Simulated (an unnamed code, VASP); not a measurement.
## HfTaN3: VASP beside the unnamed code

```
CELL_PARAMETERS angstrom
2.82488 -2.75751 -0.00055
2.82488 2.75751 -0.00055
-2.38812 0.00000 8.36403
ATOMIC_POSITIONS crystal
Hf 0.01605 0.77889 0.55350
Hf 0.77889 0.01605 0.05350
Ta 0.38983 0.62059 0.25982
Ta 0.62059 0.38983 0.75982
N 0.32160 0.10956 0.16054
N 0.74571 0.90509 0.79131
N 0.61751 0.49439 0.98497
N 0.49439 0.61751 0.48497
N 0.90509 0.74571 0.29131
N 0.10956 0.32160 0.66054
```

Alike in both runs: functional PBE; k mesh 8 × 8 × 4; no spin polarisation.

The unnamed code relaxed the structure, and its values are those at the end. VASP's run is a single point on that final structure, the one shown.

```csv
,VASP,unnamed code
version,VASP 6.6.1,unnamed code
potentials or method,"VASP PAW PBE potentials, release 64 (Hf_pv, Ta_pv, N), cutoff 600 eV","scalar-relativistic, plane waves, PAW"
occupations,"gaussian, width 0.01 eV",fixed
valence electrons in the cell,72,108
```

|  | VASP | unnamed code | unnamed code less VASP |
| --- | --- | --- | --- |
| gap on the k mesh at the Fermi level (eV) | 1.37 | 1.38 | +0.008 |
| least direct gap on the mesh (eV) | 1.54 | 1.55 | +0.008 |
| pressure (GPa) | -0.6 | 0.0 | +0.60 |
| rms of the force components (eV/Å) | 0.050 | 0.000 | -0.0492 |

VASP's potentials hold 72 valence electrons a cell and the unnamed code's 108, so a difference there can come from the potentials and not from the codes.

Spin-orbit coupling is off throughout.

Time and hardware:

- unnamed code: 218 s of wall time on 4 threads of an Arm Neoverse N1, started by `dft run input.yaml --threads 4 --pin off --max-ram 8192MiB --backend cpu --events-out ev --progress --plain --runs-dir out`.

Each time is that of a single run on a host shared with other jobs, which can slow it. The unnamed code's time covers its whole relaxation, of 6 steps. The unnamed code was a development build. These times show the scale of the cost.
